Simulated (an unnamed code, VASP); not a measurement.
Two plane-wave programs on MgTe

```
Mg Te
1.0
     6.43886    0.00000    6.43886
     6.43886    6.43886    0.00000
     0.00000    6.43886    6.43886
Mg Te
8 8
Direct
  0.50000 0.50000 0.00000
  0.50000 0.00000 0.00000
  0.00000 0.50000 0.00000
  0.00000 0.00000 0.00000
  0.50000 0.50000 0.50000
  0.50000 0.00000 0.50000
  0.00000 0.50000 0.50000
  0.00000 0.00000 0.50000
  0.37500 0.37500 0.37500
  0.37500 0.87500 0.37500
  0.87500 0.37500 0.37500
  0.87500 0.87500 0.37500
  0.37500 0.37500 0.87500
  0.37500 0.87500 0.87500
  0.87500 0.37500 0.87500
  0.87500 0.87500 0.87500
```

Alike in both runs: task relaxation of cell and atoms; functional PBEsol; k mesh 6 × 6 × 6; occupations gaussian, width 0.1 eV; no spin polarisation.

|  | VASP | unnamed code |
| --- | --- | --- |
| version | VASP 6.6.1 | unnamed code |
| potentials or method | VASP PAW PBE potentials, release 64 (Mg, Te) | scalar-relativistic, plane waves, PAW |
| plane-wave cutoff (eV) | 600 | 420 |
| valence electrons in the cell | 64 | 208 |

```csv
,VASP,unnamed code,unnamed code less VASP
"gap on the k mesh at the Fermi level, each at its own relaxed structure (eV)",2.35,2.35,-0.002
relaxed volume (Å³/atom),33.37,33.37,0.000
relaxed length of the cell vector where the two differ most in proportion (Å),9.106,9.106,0.0000
```

VASP's potentials were made for PBE, not for PBEsol. VASP's potentials hold 64 valence electrons a cell and the unnamed code's 208, so a difference there can come from the potentials and not from the codes.

Neither program's run includes spin-orbit coupling. Noted on VASP's run: the relaxation stopped at its first step, so nothing moved.

How long it took:

- unnamed code: 82 s of wall time on 2 threads of an AMD EPYC 7R43 (Zen 3), started by `dft run input.yaml --threads 2 --pin off --max-ram 5120MiB --backend cpu --events-out ev --progress --plain --runs-dir out`.

Each run was timed once on a host shared with other jobs, which can slow it. The unnamed code's time covers its whole relaxation, of 2 steps. The unnamed code was a development build. These times show the scale of the cost.
